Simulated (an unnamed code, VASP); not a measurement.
# TePb in VASP and in the unnamed code

```
Pb Te
1.0
     5.44286    0.00000    0.00000
    -2.72143    4.71366    0.00000
     0.00000    0.00000    6.50893
Pb Te
2 2
Direct
  0.33333 0.66667 0.93796
  0.66667 0.33333 0.43796
  0.33333 0.66667 0.43704
  0.66667 0.33333 0.93704
```

Alike in both runs: task single point; functional r2SCAN; k mesh 6 × 6 × 4; no spin polarisation.

|  | VASP | unnamed code |
| --- | --- | --- |
| version | VASP 6.6.1 | unnamed code |
| potentials or method | VASP PAW PBE potentials, release 64 (Pb_d, Te) | plane waves, PAW |
| plane-wave cutoff (eV) | 520 | 500 |
| occupations | gaussian, width 0.01 eV | fixed |
| valence electrons in the cell | 40 | 60 |

|  | VASP | unnamed code | unnamed code less VASP |
| --- | --- | --- | --- |
| gap on the k mesh at the Fermi level (eV) | 1.33 | 1.33 | +0.001 |
| pressure (GPa) | 1.0 | 1.0 | +0.01 |

VASP's potentials were made for PBE, not for r2SCAN. VASP's potentials hold 40 valence electrons a cell and the unnamed code's 60, so a difference there can come from the potentials and not from the codes.

Spin-orbit coupling is off throughout.

How long it took:

- unnamed code: 11 s of wall time on 2 threads of an Arm Neoverse V1, started by `dft run input.yaml --threads 2 --pin off --max-ram 2764MiB --backend cpu --events-out ev --progress --plain --runs-dir out`.

Each run was timed once on a host shared with other jobs, which can slow it. A time includes anything else that the run computed. The unnamed code was a development build. These times show the scale of the cost.
